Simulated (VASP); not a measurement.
# Al in VASP: single point with PBEsol+D3(BJ)

Aim: the single point of Al with PBEsol+D3(BJ).

All numbers are computed with VASP 6.6.1; they aren't measurements. Logs are shortened: lines on timing, memory, paths and dates and some standing lists are left out, and cuts for length are marked.

## (1) The cell of the first run

The cell holds a slab with vacuum, 9 atoms: a = 4.917 Å, b = 4.917 Å, c = 21.475 Å, α = 90.00°, β = 90.00°, γ = 120.00°.

## (2) Single point, PBEsol+D3(BJ)

File INCAR:

```
SYSTEM = Al
PREC = Accurate
ENCUT = 400
EDIFF = 1E-6
ISMEAR = 1
SIGMA = 0.1
LREAL = .False.
LASPH = .True.
NELM = 120
ALGO = Normal
ISIF = 2
LWAVE = .False.
LCHARG = .False.
LDIPOL = .True.
IDIPOL = 3
DIPOL = 0.5 0.5 0.433
GGA = PS
IVDW = 12
NBANDS = 24
GGA_COMPAT = .False.
NELMDL = -8
```

File KPOINTS:

```
Automatic mesh
0
Gamma
  9 9 1
  0 0 0
```

File POSCAR:

```
Al
1.0
    4.9167405018      0.0000000000      0.0000000000
   -2.4583702509      4.2580221784      0.0000000000
    0.0000000000      0.0000000000     21.4747325448
Al
9
Direct
   -0.0000003333     -0.0000003333      0.3259644787
    0.3333333333      0.6666670000      0.3259644787
    0.6666670000      0.3333333333      0.3259644787
    0.3333333333      0.9993997591      0.4331759967
    0.6672669075      0.6672669075      0.4331759967
   -0.0006002409      0.3333333333      0.4331759967
    0.6666666667      1.0000000000      0.5403837375
    0.0000000000      0.6666666667      0.5403837375
    0.3333333333      0.3333333333      0.5400186389
```

Potentials or basis: VASP PAW PBE potentials, release 64 (Al).

Launch:

```bash
> cat potpaw_PBE.64/Al/POTCAR > POTCAR
> mpirun -np 1 vasp_std > vasp.out
```

OUTCAR:

```text
SYSTEM = Al
   PREC = Accurate
   ENCUT = 400
   EDIFF = 1E-6
   ISMEAR = 1
   LREAL = .False.
   LASPH = .True.
   NELM = 120
   ISIF = 2
   GGA = PS
   IVDW = 12
   NELMDL = -8
 IVDW          = 12

 ion  position               nearest neighbor table
   1  1.000  1.000  0.326-   5 2.82   4 2.83   6 2.83   2 2.84   3 2.84   2 2.84   3 2.84   3 2.84
                             2 2.84
   2  0.333  0.667  0.326-   4 2.82   5 2.83   6 2.83   1 2.84   3 2.84   3 2.84   1 2.84   1 2.84
                             3 2.84
   3  0.667  0.333  0.326-   6 2.82   4 2.83   5 2.83   1 2.84   2 2.84   2 2.84   1 2.84   1 2.84
                             2 2.84
   4  0.333  0.999  0.433-   9 2.82   2 2.82   8 2.83   7 2.83   1 2.83   3 2.83   5 2.84   5 2.84
                             6 2.84   6 2.84   6 2.84   5 2.84
   5  0.667  0.667  0.433-   9 2.82   1 2.82   8 2.83   7 2.83   2 2.83   3 2.83   4 2.84   4 2.84
                             6 2.84   6 2.84   6 2.84   4 2.84
   6  0.999  0.333  0.433-   9 2.82   3 2.82   7 2.83   8 2.83   1 2.83   2 2.83   5 2.84   4 2.84
                             5 2.84   4 2.84   4 2.84   5 2.84
   7  0.667  0.000  0.540-   6 2.83   5 2.83   4 2.83   8 2.84   8 2.84   8 2.84   9 2.84   9 2.84
                             9 2.84
   8  0.000  0.667  0.540-   4 2.83   5 2.83   6 2.83   7 2.84   7 2.84   7 2.84   9 2.84   9 2.84
                             9 2.84
   9  0.333  0.333  0.540-   6 2.82   4 2.82   5 2.82   7 2.84   8 2.84   8 2.84   8 2.84   7 2.84
                             7 2.84

  LATTYP: Found a hexagonal cell.
 ALAT       =     4.9167405018
 C/A-ratio  =     4.3676766217

  Lattice vectors:

 A1 = (   4.9167405018,   0.0000000000,   0.0000000000)
 A2 = (  -2.4583702509,   4.2580221784,   0.0000000000)
 A3 = (   0.0000000000,   0.0000000000,  21.4747325448)

Analysis of symmetry for initial positions (statically):
=====================================================================
 Subroutine PRICEL returns:
 Original cell was already a primitive cell.

 Routine SETGRP: Setting up the symmetry group for a
 hexagonal supercell.

 Subroutine GETGRP returns: Found  6 space group operations
 (whereof  2 operations were pure point group operations)
 out of a pool of 24 trial point group operations.

The static configuration has the point symmetry C_1h.
 The point group associated with its full space group is C_3v.

Analysis of symmetry for dynamics (positions and initial velocities):
=====================================================================
 Subroutine PRICEL returns:
 Original cell was already a primitive cell.

 Routine SETGRP: Setting up the symmetry group for a
 hexagonal supercell.

 Subroutine GETGRP returns: Found  6 space group operations
 (whereof  2 operations were pure point group operations)
 out of a pool of 24 trial point group operations.

The dynamic configuration has the point symmetry C_1h.
 The point group associated with its full space group is C_3v.

 Subroutine INISYM returns: Found  6 space group operations
 (whereof  2 operations are pure point group operations),
 and found     1 'primitive' translations

----------------------------------------------------------------------------------------

                                     Primitive cell

  volume of cell :     449.5862

  direct lattice vectors                    reciprocal lattice vectors
     4.916740502  0.000000000  0.000000000     0.203386776  0.117425410  0.000000000
    -2.458370251  4.258022178  0.000000000     0.000000000  0.234850820  0.000000000
     0.000000000  0.000000000 21.474732545     0.000000000  0.000000000  0.046566354

  length of vectors
     4.916740502  4.916740502 21.474732545     0.234850820  0.234850820  0.046566354

  position of ions in fractional coordinates (direct lattice)
     0.999999667  0.999999667  0.325964479
     0.333333333  0.666667000  0.325964479
     0.666667000  0.333333333  0.325964479
     0.333333333  0.999399759  0.433175997
     0.667266908  0.667266908  0.433175997
     0.999399759  0.333333333  0.433175997
     0.666666667  0.000000000  0.540383738
     0.000000000  0.666666667  0.540383738
     0.333333333  0.333333333  0.540018639

  ion indices of the primitive-cell ions
   primitive index   ion index
                 1           1
                 2           2
                 3           3
                 4           4
                 5           5
                 6           6
                 7           7
                 8           8
                 9           9

----------------------------------------------------------------------------------------

 KPOINTS: Automatic mesh

Automatic generation of k-mesh.
 Grid dimensions read from file:
 generate k-points for:    9    9    1

 Generating k-lattice:

  Cartesian coordinates                     Fractional coordinates (reciprocal lattice)
     0.022598531  0.013047268  0.000000000     0.111111111 -0.000000000  0.000000000
     0.000000000  0.026094536  0.000000000     0.000000000  0.111111111  0.000000000
     0.000000000  0.000000000  0.046566354     0.000000000  0.000000000  1.000000000

  Length of vectors
     0.026094536  0.026094536  0.046566354

  Shift w.r.t. Gamma in fractional coordinates (k-lattice)
     0.000000000  0.000000000  0.000000000

 Subroutine IBZKPT returns following result:
 ===========================================

 Found     12 irreducible k-points:

 Following reciprocal coordinates:
            Coordinates               Weight
  0.000000  0.000000  0.000000      1.000000
  0.111111  0.000000  0.000000      6.000000
  0.222222  0.000000  0.000000      6.000000
  0.333333  0.000000  0.000000      6.000000
  0.444444  0.000000  0.000000      6.000000
  0.111111  0.111111  0.000000      6.000000
  0.222222  0.111111  0.000000     12.000000
  0.333333  0.111111  0.000000     12.000000
  0.444444  0.111111  0.000000      6.000000
  0.222222  0.222222  0.000000      6.000000
  0.333333  0.222222  0.000000     12.000000
  0.333333  0.333333  0.000000      2.000000
   k-points           NKPTS =     12   k-points in BZ     NKDIM =     12   number of bands    NBANDS=     24
   number of dos      NEDOS =    301   number of ions     NIONS =      9
   total plane-waves  NPLWV = 143360
   dimension x,y,z NGX =    32 NGY =   32 NGZ =  140
   dimension x,y,z NGXF=    64 NGYF=   64 NGZF=  280
   ions per type =               9
   NGX,Y,Z   is equivalent  to a cutoff of  10.82, 10.82, 10.84 a.u.
   NGXF,Y,Z  is equivalent  to a cutoff of  21.64, 21.64, 21.68 a.u.
 SYSTEM =  Al
   PREC   = accura    normal or accurate (medium, high low for compatibility)
   ISTART =      0    job   : 0-new  1-cont  2-samecut
   ICHARG =      2    charge: 1-file 2-atom 10-const
   ISPIN  =      1    spin polarized calculation?
   LNONCOLLINEAR =      F non collinear calculations
   LSORBIT =      F    spin-orbit coupling
   LASPH  =      T    aspherical Exc in radial PAW
   ENCUT  =  400.0 eV  29.40 Ry    5.42 a.u.   8.02  8.02 35.02*2*pi/ulx,y,z
   NELM   =    120;   NELMIN=  2; NELMDL= -8     # of ELM steps
   EDIFF  = 0.1E-05   stopping-criterion for ELM
   LREAL  =      F    real-space projection
   EDIFFG = 0.1E-04   stopping-criterion for IOM
   NSW    =      0    number of steps for IOM
   IBRION =     -1    ionic relax: 0-MD 1-quasi-New 2-CG
   NFREE  =      0    steps in history (QN), initial steepest desc. (CG)
   ISIF   =      2    stress and relaxation
   ISYM   =      2    0-nonsym 1-usesym 2-fastsym
   POTIM  = 0.5000    time-step for ionic-motion
   TEBEG  =    0.0;   TEEND  =   0.0 temperature during run
   PSTRESS=    0.0 pullay stress
   NELECT =      27.0000    total number of electrons
   NUPDOWN=      -1.0000    fix difference up-down
   EMIN   =  10.00;   EMAX   =-10.00  energy-range for DOS
   EFERMI =   0.00;   METHOD = LEGACY
   ISMEAR =     1;   SIGMA  =   0.10  broadening in eV -4-tet -1-fermi 0-gaus
   EFERMI_NEDOS =   21; number of points for ismear=-14 and -15
   IALGO  =     38    algorithm
   IMIX   =      4    mixing-type and parameters
     AMIX     =   0.40;   BMIX     =  1.00
     AMIX_MAG =   1.60;   BMIX_MAG =  1.00
  volume/ion in A,a.u.               =      49.95       337.11
  Fermi-wavevector in a.u.,A,eV,Ry     =   0.641099  1.211501  5.592102  0.411008
  Thomas-Fermi vector in A             =   1.707326
   LORBIT       =      0    0 simple, 1 ext, 2 COOP (PROOUT), +10 PAW based schemes
   GGA     = PS    functional components
   LHFCALC =     F    Hartree Fock is set to
   AEXX    =    0.0000 exact exchange contribution
   IVDW    =    12    specifies the selected vdW correction
   LEPSILON=     F    determine dielectric tensor
   LRPA    =     F    only Hartree local field effects (RPA)
 non-spin polarized calculation
 Methfessel and Paxton  Order N= 1 SIGMA  =   0.10
  energy-cutoff  :      400.00
  volume of cell :      449.59
 maximum number of plane-waves:      8208
   NGX = 17   NGY = 17   NGZ = 71

 dipolmoment           0.000000      0.000000     -0.000005 electrons x Angstroem

 number of electron      27.0000000 magnetization

 dipolmoment           0.000000      0.000000      0.000125 electrons x Angstroem

 Free energy of the ion-electron system (eV)
  ---------------------------------------------------
  ext. energy  EPLUGINS =         0.00000000
  ---------------------------------------------------
  free energy    TOTEN  =       -34.29645517 eV

  energy without entropy =      -34.29349981  energy(sigma->0) =      -34.29547005

 E-fermi :   0.0538     XC(G=0):  -4.1629

 val. band max:        0.0192879180   @ k =   0.3333   0.0000   0.0000
 cond. band min:       0.0607039336   @ k =   0.3333   0.0000   0.0000
 fundamental gap:      0.0414160156
 Fermi energy:         0.0538302515

 k-point     1 :       0.0000    0.0000    0.0000
  band No.  band energies     occupation
      1     -10.6888      2.00000
      2      -8.9582      2.00000
      3      -6.2421      2.00000
      4      -3.1359      2.00000
      5      -2.8504      2.00000
      6      -2.8427      2.00000
[... 16 lines left out ...]
     23       2.0496     -0.00000
     24       2.9966      0.00000

 k-point     2 :       0.1111    0.0000    0.0000
  band No.  band energies     occupation
      1     -10.5884      2.00000
      2      -8.8586      2.00000
      3      -6.1428      2.00000
      4      -4.4141      2.00000
      5      -3.5970      2.00000
      6      -3.5239      2.00000
[... 16 lines left out ...]
     23       3.0126      0.00000
     24       3.0933      0.00000

 k-point     3 :       0.2222    0.0000    0.0000
  band No.  band energies     occupation
      1     -10.2876      2.00000
      2      -8.5602      2.00000
      3      -5.8557      2.00000
      4      -5.8454      2.00000
      5      -4.1783      2.00000
      6      -4.1645      2.00000
[... 16 lines left out ...]
     23       3.2857      0.00000
     24       3.3795      0.00000
[... 190 lines left out ...]
 k-point    11 :       0.3333    0.2222    0.0000
  band No.  band energies     occupation
      1      -8.7936      2.00000
      2      -7.9051      2.00000
      3      -7.0791      2.00000
      4      -7.0227      2.00000
      5      -6.1995      2.00000
      6      -5.3282      2.00000
[... 16 lines left out ...]
     23       4.0555      0.00000
     24       4.8578      0.00000

 k-point    12 :       0.3333    0.3333    0.0000
  band No.  band energies     occupation
      1      -8.0060      2.00000
      2      -8.0060      2.00000
      3      -7.9987      2.00000
      4      -6.2979      2.00000
      5      -6.2979      2.00000
      6      -6.2949      2.00000
[... 16 lines left out ...]
     23       4.0429      0.00000
     24       4.0461      0.00000

------------------------ aborting loop because EDIFF is reached ----------------------------------------

 vacuum level on the upper side and lower side of the slab       (xc-potential included)        -0.071        -0.076

 Edisp (eV)   -1.82882

 E8    (eV) :    -1.2686

  FORCE on cell =-STRESS in cart. coord.  units (eV):
  Direction    XX          YY          ZZ          XY          YZ          ZX
  --------------------------------------------------------------------------------------
  -------------------------------------------------------------------------------------
  Total      -4.73580    -4.73580    -0.16800    -0.00000     0.00000     0.00000
  in kB     -16.87682   -16.87682    -0.59871    -0.00000     0.00000     0.00000
  external pressure =      -11.45 kB  Pullay stress =        0.00 kB

 VOLUME and BASIS-vectors are now :
 -----------------------------------------------------------------------------
  energy-cutoff  :      400.00
  volume of cell :      449.59
      direct lattice vectors                 reciprocal lattice vectors
     4.916740502  0.000000000  0.000000000     0.203386776  0.117425410  0.000000000
    -2.458370251  4.258022178  0.000000000     0.000000000  0.234850820  0.000000000
     0.000000000  0.000000000 21.474732545     0.000000000  0.000000000  0.046566354

 POSITION                                       TOTAL-FORCE (eV/Angst)
 -----------------------------------------------------------------------------------
      2.45837      4.25802      7.00000         0.001216      0.002106      0.013422
     -0.00000      2.83868      7.00000         0.001216     -0.002106      0.013422
      2.45837      1.41934      7.00000        -0.002431      0.000000      0.013422
     -0.81798      4.25547      9.30234        -0.007078      0.012259     -0.008410
      1.64039      2.84124      9.30234        -0.007078     -0.012259     -0.008410
      4.09433      1.41934      9.30234         0.014156      0.000000     -0.008410
      3.27783      0.00000     11.60460         0.000000      0.000000     -0.011272
     -1.63891      2.83868     11.60460         0.000000     -0.000000     -0.011272
      0.81946      1.41934     11.59676         0.000000     -0.000000      0.007510
 -----------------------------------------------------------------------------------
    total drift:                                0.000001      0.000001     -0.000005

  FREE ENERGIE OF THE ION-ELECTRON SYSTEM (eV)
  ---------------------------------------------------
  free  energy   TOTEN  =       -36.1252792134 eV

  energy  without entropy=      -36.1223238572  energy(sigma->0) =      -36.12429409

 vacuum level on the upper side and lower side of the slab         3.917         3.913
```

Run time: 3.8 min. Hardware: 1 thread of Intel Xeon 8481C, shared host; peak memory 0.39 GiB.

Results:

| Quantity | Value |
| --- | --- |
| Free energy | -36.1253 eV |
| Largest force | 0.016 eV/Å |
| Band gap on the k mesh | zero (an odd number of electrons rules out a gap without spin polarisation) |
| Dispersion energy per atom | -0.203 eV |

Forces on the atoms (eV/Å):
```
Al   0.001  0.002  0.013
Al   0.001 -0.002  0.013
Al  -0.002  0.000  0.013
Al  -0.007  0.012 -0.008
Al  -0.007 -0.012 -0.008
Al   0.014  0.000 -0.008
Al   0.000  0.000 -0.011
Al   0.000  0.000 -0.011
Al   0.000  0.000  0.008
```

Caveat: the PAW data sets were made with another functional, which shifts forces and pressure a little.

The gap in the log of VASP goes by the Fermi energy; the results here count the filled bands.